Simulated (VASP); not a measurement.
A run of VASP 6.6.1 is set up as follows.

The input INCAR:

```
SYSTEM = RaSe
PREC     = Accurate       ! precision mode
ENCUT    = 520            ! plane-wave cutoff, eV
EDIFF    = 1E-6           ! SCF threshold, eV
ISMEAR   = 0              ! smearing method
SIGMA    = 0.05           ! smearing width, eV
LREAL    = .FALSE.        ! projectors in reciprocal space
LASPH    = .TRUE.         ! aspherical terms in the spheres
NELM     = 100            ! most SCF steps
ALGO     = Normal         ! electronic algorithm
ISIF     = 2              ! what is computed and relaxed
LWAVE    = .FALSE.        ! write WAVECAR
LCHARG   = .FALSE.        ! write CHGCAR
GGA      = PE             ! functional
NBANDS   = 24             ! bands
```

The input KPOINTS:

```
regular mesh
0
G
  4 4 2
  0 0 0
```

File POSCAR:

```
RaSe
1.0
    5.8357011207      0.0000000000      0.0000000000
   -2.9178505603      5.0538654194      0.0000000000
    0.0000000000      0.0000000000     15.5243320879
Ra Se
2 2
Direct
    0.3333333333      0.6666666667      0.2500000000
    0.6666666667      0.3333333333      0.7500000000
    0.3333333333      0.6666666667      0.7500000000
    0.6666666667      0.3333333333      0.2500000000
```

Potentials or basis: VASP PAW PBE potentials, release 64 (Ra_sv, Se).

Launch:

```sh
$ cat potpaw_PBE.64/Ra_sv/POTCAR potpaw_PBE.64/Se/POTCAR > POTCAR
$ mpirun -np 1 vasp_std > vasp.out
```

Task: What does it give for the pressure?

Result: -1.5 GPa.

Task: Estimate the band gap on the k mesh.

Result: 1.65 eV.

Stress tensor (GPa, compression positive):
```
-2.18  0.00  0.00
 0.00 -2.18  0.00
 0.00  0.00 -0.07
```

Caveat: spin-orbit coupling is left out, which moves the levels of the heavy elements. A k mesh can miss the band edges.

Time and hardware: the PBE single point behind this (4 atoms in its input) took 2.2 min of wall time on one MPI rank of Intel Xeon 6975P-C (Granite Rapids). The host was shared with other jobs.
